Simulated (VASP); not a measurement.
# SrTiO3 (Pm-3m) in VASP: single point with PBEsol

Aim: the single point of SrTiO3 with PBEsol.

Program: VASP 6.6.1. These are calculated values, not measurements. Logs are shortened: lines on timing, memory, paths and dates and some standing lists are left out, and cuts for length are marked.

## Step 1: The cell of the first run

Symmetry: Pm-3m, No. 221, cubic system. The conventional cell has a = 3.879 Å, b = 3.879 Å, c = 3.879 Å, α = 90.00°, β = 90.00°, γ = 90.00°. Within 3.6 Å of Sr (site symmetry m-3m) lie 12 O at 2.74 Å and 8 Ti at 3.36 Å. Ti (site symmetry m-3m) has 6 O at 1.94 Å within 2.6 Å. O (site symmetry 4/mmm) has 2 Ti at 1.94 Å within 2.6 Å.

## Step 2: Single point, PBEsol

File INCAR:

```
SYSTEM = SrTiO3
  PREC = Accurate
  ENCUT = 600
  EDIFF = 1E-6
  ISMEAR = 0
  SIGMA = 0.02
  LREAL = .False.
  LASPH = .True.
  NELM = 120
  ALGO = Normal
  ISIF = 2
  LWAVE = .False.
  LCHARG = .True.
  GGA = PS
  LELF = .True.
  LVHAR = .True.
  NBANDS = 28
  GGA_COMPAT = .False.
```

File KPOINTS:

```
regular mesh
0
Gamma
  8 8 8
  0 0 0
```

File POSCAR:

```
SrTiO3
1.0
    3.8793632493      0.0000000000      0.0000000000
    0.0000000000      3.8793632493      0.0000000000
    0.0000000000      0.0000000000      3.8793632493
Sr Ti O
1 1 3
Direct
    0.0000000000      0.0000000000      0.0000000000
    0.5000000000      0.5000000000      0.5000000000
    0.5000000000      0.5000000000      0.0000000000
    0.0000000000      0.5000000000      0.5000000000
    0.5000000000      0.0000000000      0.5000000000
```

Potentials or basis: VASP PAW PBE potentials, release 64 (Sr_sv, Ti_sv, O).

Run with:

```sh
$ cat potpaw_PBE.64/Sr_sv/POTCAR potpaw_PBE.64/Ti_sv/POTCAR potpaw_PBE.64/O/POTCAR > POTCAR
$ mpirun -np 1 vasp_std > vasp.out
```

OUTCAR:

```text
SYSTEM = SrTiO3
   PREC = Accurate
   ENCUT = 600
   EDIFF = 1E-6
   ISMEAR = 0
   LREAL = .False.
   LASPH = .True.
   NELM = 120
   ISIF = 2
   GGA = PS

 ion  position               nearest neighbor table
   1  0.000  0.000  0.000-   3 2.74   4 2.74   5 2.74   4 2.74   5 2.74   3 2.74   4 2.74   4 2.74
                             3 2.74   5 2.74   5 2.74   3 2.74   2 3.36   2 3.36   2 3.36   2 3.36
   2  0.500  0.500  0.500-   3 1.94   4 1.94   5 1.94   3 1.94   5 1.94   4 1.94   1 3.36   1 3.36
                             1 3.36   1 3.36   1 3.36   1 3.36   1 3.36   1 3.36
   3  0.500  0.500  0.000-   2 1.94   2 1.94   1 2.74   1 2.74   1 2.74   1 2.74
   4  0.000  0.500  0.500-   2 1.94   2 1.94   1 2.74   1 2.74   1 2.74   1 2.74
   5  0.500  0.000  0.500-   2 1.94   2 1.94   1 2.74   1 2.74   1 2.74   1 2.74

  LATTYP: Found a simple cubic cell.
 ALAT       =     3.8793632493

  Lattice vectors:

 A1 = (   3.8793632493,   0.0000000000,   0.0000000000)
 A2 = (   0.0000000000,   3.8793632493,   0.0000000000)
 A3 = (   0.0000000000,   0.0000000000,   3.8793632493)

Analysis of symmetry for initial positions (statically):
=====================================================================
 Subroutine PRICEL returns:
 Original cell was already a primitive cell.

 Routine SETGRP: Setting up the symmetry group for a
 simple cubic supercell.

 Subroutine GETGRP returns: Found 48 space group operations
 (whereof 48 operations were pure point group operations)
 out of a pool of 48 trial point group operations.

The static configuration has the point symmetry O_h .

Analysis of symmetry for dynamics (positions and initial velocities):
=====================================================================
 Subroutine PRICEL returns:
 Original cell was already a primitive cell.

 Routine SETGRP: Setting up the symmetry group for a
 simple cubic supercell.

 Subroutine GETGRP returns: Found 48 space group operations
 (whereof 48 operations were pure point group operations)
 out of a pool of 48 trial point group operations.

The dynamic configuration has the point symmetry O_h .

 Subroutine INISYM returns: Found 48 space group operations
 (whereof 48 operations are pure point group operations),
 and found     1 'primitive' translations

----------------------------------------------------------------------------------------

                                     Primitive cell

  volume of cell :      58.3823

  direct lattice vectors                    reciprocal lattice vectors
     3.879363249  0.000000000  0.000000000     0.257774262  0.000000000  0.000000000
     0.000000000  3.879363249  0.000000000     0.000000000  0.257774262  0.000000000
     0.000000000  0.000000000  3.879363249     0.000000000  0.000000000  0.257774262

  length of vectors
     3.879363249  3.879363249  3.879363249     0.257774262  0.257774262  0.257774262

  position of ions in fractional coordinates (direct lattice)
     0.000000000  0.000000000  0.000000000
     0.500000000  0.500000000  0.500000000
     0.500000000  0.500000000  0.000000000
     0.000000000  0.500000000  0.500000000
     0.500000000  0.000000000  0.500000000

  ion indices of the primitive-cell ions
   primitive index   ion index
                 1           1
                 2           2
                 3           3
                 4           4
                 5           5

----------------------------------------------------------------------------------------

 KPOINTS: regular mesh

Automatic generation of k-mesh.
 Grid dimensions read from file:
 generate k-points for:    8    8    8

 Generating k-lattice:

  Cartesian coordinates                     Fractional coordinates (reciprocal lattice)
     0.032221783  0.000000000  0.000000000     0.125000000  0.000000000  0.000000000
     0.000000000  0.032221783  0.000000000     0.000000000  0.125000000  0.000000000
     0.000000000  0.000000000  0.032221783     0.000000000  0.000000000  0.125000000

  Length of vectors
     0.032221783  0.032221783  0.032221783

  Shift w.r.t. Gamma in fractional coordinates (k-lattice)
     0.000000000  0.000000000  0.000000000

 Subroutine IBZKPT returns following result:
 ===========================================

 Found     35 irreducible k-points:

 Following reciprocal coordinates:
            Coordinates               Weight
  0.000000  0.000000  0.000000      1.000000
  0.125000  0.000000  0.000000      6.000000
  0.250000  0.000000  0.000000      6.000000
  0.375000  0.000000  0.000000      6.000000
  0.500000  0.000000  0.000000      3.000000
  0.125000  0.125000  0.000000     12.000000
[... 16 lines left out ...]
  0.375000  0.375000  0.125000     24.000000
  0.500000  0.375000  0.125000     24.000000
 [... further k-points ...]
   k-points           NKPTS =     35   k-points in BZ     NKDIM =     35   number of bands    NBANDS=     28
   number of dos      NEDOS =    301   number of ions     NIONS =      5
   total plane-waves  NPLWV =  32768
   dimension x,y,z NGX =    32 NGY =   32 NGZ =   32
   dimension x,y,z NGXF=    64 NGYF=   64 NGZF=   64
   ions per type =               1   1   3
   NGX,Y,Z   is equivalent  to a cutoff of  13.71, 13.71, 13.71 a.u.
   NGXF,Y,Z  is equivalent  to a cutoff of  27.43, 27.43, 27.43 a.u.
 SYSTEM =  SrTiO3
   PREC   = accura    normal or accurate (medium, high low for compatibility)
   ISTART =      0    job   : 0-new  1-cont  2-samecut
   ICHARG =      2    charge: 1-file 2-atom 10-const
   ISPIN  =      1    spin polarized calculation?
   LNONCOLLINEAR =      F non collinear calculations
   LSORBIT =      F    spin-orbit coupling
   LASPH  =      T    aspherical Exc in radial PAW
   ENCUT  =  600.0 eV  44.10 Ry    6.64 a.u.   7.75  7.75  7.75*2*pi/ulx,y,z
   NELM   =    120;   NELMIN=  2; NELMDL= -5     # of ELM steps
   EDIFF  = 0.1E-05   stopping-criterion for ELM
   LREAL  =      F    real-space projection
   EDIFFG = 0.1E-04   stopping-criterion for IOM
   NSW    =      0    number of steps for IOM
   IBRION =     -1    ionic relax: 0-MD 1-quasi-New 2-CG
   NFREE  =      0    steps in history (QN), initial steepest desc. (CG)
   ISIF   =      2    stress and relaxation
   ISYM   =      2    0-nonsym 1-usesym 2-fastsym
   POTIM  = 0.5000    time-step for ionic-motion
   TEBEG  =    0.0;   TEEND  =   0.0 temperature during run
   PSTRESS=    0.0 pullay stress
   NELECT =      40.0000    total number of electrons
   NUPDOWN=      -1.0000    fix difference up-down
   EMIN   =  10.00;   EMAX   =-10.00  energy-range for DOS
   EFERMI =   0.00;   METHOD = LEGACY
   ISMEAR =     0;   SIGMA  =   0.02  broadening in eV -4-tet -1-fermi 0-gaus
   EFERMI_NEDOS =   21; number of points for ismear=-14 and -15
   IALGO  =     38    algorithm
   IMIX   =      4    mixing-type and parameters
     AMIX     =   0.40;   BMIX     =  1.00
     AMIX_MAG =   1.60;   BMIX_MAG =  1.00
  volume/ion in A,a.u.               =      11.68        78.80
  Fermi-wavevector in a.u.,A,eV,Ry     =   1.443226  2.727302 28.339597  2.082902
  Thomas-Fermi vector in A             =   2.561658
   LORBIT       =      0    0 simple, 1 ext, 2 COOP (PROOUT), +10 PAW based schemes
   GGA     = PS    functional components
   LHFCALC =     F    Hartree Fock is set to
   AEXX    =    0.0000 exact exchange contribution
   IVDW    =     0    specifies the selected vdW correction
   LEPSILON=     F    determine dielectric tensor
   LRPA    =     F    only Hartree local field effects (RPA)
 non-spin polarized calculation
 Gauss-broadening in eV      SIGMA  =   0.02
  energy-cutoff  :      600.00
  volume of cell :       58.38
 maximum number of plane-waves:      1980
 NGX is ok and might be reduce to    32
   NGX = 15   NGY = 15   NGZ = 15

 number of electron      39.9999988 magnetization

 Free energy of the ion-electron system (eV)
  ---------------------------------------------------
  ext. energy  EPLUGINS =         0.00000000
  ---------------------------------------------------
  free energy    TOTEN  =       -42.01580085 eV

  energy without entropy =      -42.01580085  energy(sigma->0) =      -42.01580085

 E-fermi :   4.4220     XC(G=0): -11.6451

 val. band max:        4.1877869505   @ k =   0.5000   0.5000   0.5000
 cond. band min:       6.0235079932   @ k =   0.0000   0.0000   0.0000
 fundamental gap:      1.8357210427
 Fermi energy:         4.4220203860

 k-point     1 :       0.0000    0.0000    0.0000
  band No.  band energies     occupation
      1     -51.9310      2.00000
      2     -28.3979      2.00000
      3     -28.3073      2.00000
      4     -28.3073      2.00000
      5     -28.3073      2.00000
      6     -13.2444      2.00000
[... 20 lines left out ...]
     27       9.4871      0.00000
     28      10.3835      0.00000

 k-point     2 :       0.1250    0.0000    0.0000
  band No.  band energies     occupation
      1     -51.9308      2.00000
      2     -28.4182      2.00000
      3     -28.3068      2.00000
      4     -28.3068      2.00000
      5     -28.2948      2.00000
      6     -13.2516      2.00000
[... 20 lines left out ...]
     27       9.7764      0.00000
     28      10.7649      0.00000

 k-point     3 :       0.2500    0.0000    0.0000
  band No.  band energies     occupation
      1     -51.9302      2.00000
      2     -28.4581      2.00000
      3     -28.3056      2.00000
      4     -28.3056      2.00000
      5     -28.2735      2.00000
      6     -13.3226      2.00000
[... 20 lines left out ...]
     27      10.4741      0.00000
     28      11.7970      0.00000

 k-point     4 :       0.3750    0.0000    0.0000
  band No.  band energies     occupation
      1     -51.9295      2.00000
      2     -28.4927      2.00000
      3     -28.3044      2.00000
      4     -28.3044      2.00000
      5     -28.2572      2.00000
      6     -13.4363      2.00000
[... 578 lines left out ...]
     27      12.3545      0.00000
     28      12.6708      0.00000

 k-point    23 :       0.3750    0.3750    0.1250
  band No.  band energies     occupation
      1     -51.9278      2.00000
      2     -28.4229      2.00000
      3     -28.3732      2.00000
      4     -28.3156      2.00000
      5     -28.3004      2.00000
      6     -12.8185      2.00000
[... 20 lines left out ...]
     27      12.4380      0.00000
     28      12.8908      0.00000

 k-point    24 :       0.5000    0.3750    0.1250
  band No.  band energies     occupation
      1     -51.9275      2.00000
      2     -28.4155      2.00000
      3     -28.3727      2.00000
      4     -28.3184      2.00000
      5     -28.3130      2.00000
      6     -12.7259      2.00000
[... 20 lines left out ...]
     27      12.5439      0.00000
     28      13.0021      0.00000

 [... further k-points ...]
[... 5 lines left out ...]
  --------------------------------------------------------------------------------------
  -------------------------------------------------------------------------------------
  Total        0.8189488      0.8189488      0.8189488     -0.0000000     -0.0000000     -0.0000000
  in kB       22.4742918     22.4742918     22.4742918     -0.0000000     -0.0000000     -0.0000000
  external PRESSURE =      22.4742918 kB  Pullay stress =       0.0000000 kB

 VOLUME and BASIS-vectors are now :
 -----------------------------------------------------------------------------
  energy-cutoff  :      600.00
  volume of cell :       58.38
      direct lattice vectors                 reciprocal lattice vectors
     3.879363249  0.000000000  0.000000000     0.257774262  0.000000000  0.000000000
     0.000000000  3.879363249  0.000000000     0.000000000  0.257774262  0.000000000
     0.000000000  0.000000000  3.879363249     0.000000000  0.000000000  0.257774262

 POSITION                                       TOTAL-FORCE (eV/Angst)
 -----------------------------------------------------------------------------------
      0.00000      0.00000      0.00000         0.000000      0.000000      0.000000
      1.93968      1.93968      1.93968         0.000000      0.000000      0.000000
      1.93968      1.93968      0.00000         0.000000      0.000000      0.000000
      0.00000      1.93968      1.93968         0.000000      0.000000      0.000000
      1.93968      0.00000      1.93968         0.000000      0.000000      0.000000
 -----------------------------------------------------------------------------------
    total drift:                                0.000000     -0.000000     -0.000000

  FREE ENERGIE OF THE ION-ELECTRON SYSTEM (eV)
  ---------------------------------------------------
  free  energy   TOTEN  =       -42.0158008523 eV

  energy  without entropy=      -42.0158008523  energy(sigma->0) =      -42.01580085
```

It took 54 s on 1 thread of Intel Xeon (Emerald Rapids), shared host; peak memory 0.22 GiB.

Results:

| Item | Value |
| --- | --- |
| Free energy | -42.0158 eV |
| Pressure | 2.2 GPa |
| Band gap on the k mesh | 1.84 eV (least direct gap 2.18 eV) |

Caveat: the PAW data sets were made with another functional, which shifts forces and pressure a little.
